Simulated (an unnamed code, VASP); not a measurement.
Yb in VASP and in the unnamed code

```xyz
2
Lattice="3.6609 0.0000 0.0000 -1.8305 3.1705 0.0000 0.0000 0.0000 6.0064" Properties=species:S:1:pos:R:3 pbc="T T T"
Yb    0.0000    2.1136    1.5016
Yb    1.8305    1.0568    4.5048
```

Alike in both runs: task single point; functional PBEsol; k mesh 12 × 12 × 6; occupations fermi-dirac, width 0.1 eV; no spin polarisation.

```csv
,VASP,unnamed code
version,VASP 6.6.1,unnamed code
potentials or method,"VASP PAW PBE potentials, release 64 (Yb)","plane waves (420 eV) with PAW, scalar-relativistic"
plane-wave cutoff (eV),520,420
valence electrons in the cell,48,48
```

The unnamed code gave:

```
pressure (GPa) : -1.4
```

Estimate VASP's values.

pressure (GPa): -1.5.

VASP's potentials were made for PBE, not for PBEsol, and the unnamed code warns of the same on its side.

Neither program's run includes spin-orbit coupling.

How long it took:

|  | VASP | unnamed code |
| --- | --- | --- |
| wall time | not given | 5.8 s |
| run on | 1 core | 2 threads |
| processor | Intel Xeon 8259CL | Arm Neoverse V1 |
| launch command | `mpirun -np 1 vasp_std > vasp.out` | not recorded |

Each time is that of a single run on a host shared with other jobs, which can slow it. A time includes anything else that the run computed. The unnamed code was a development build.
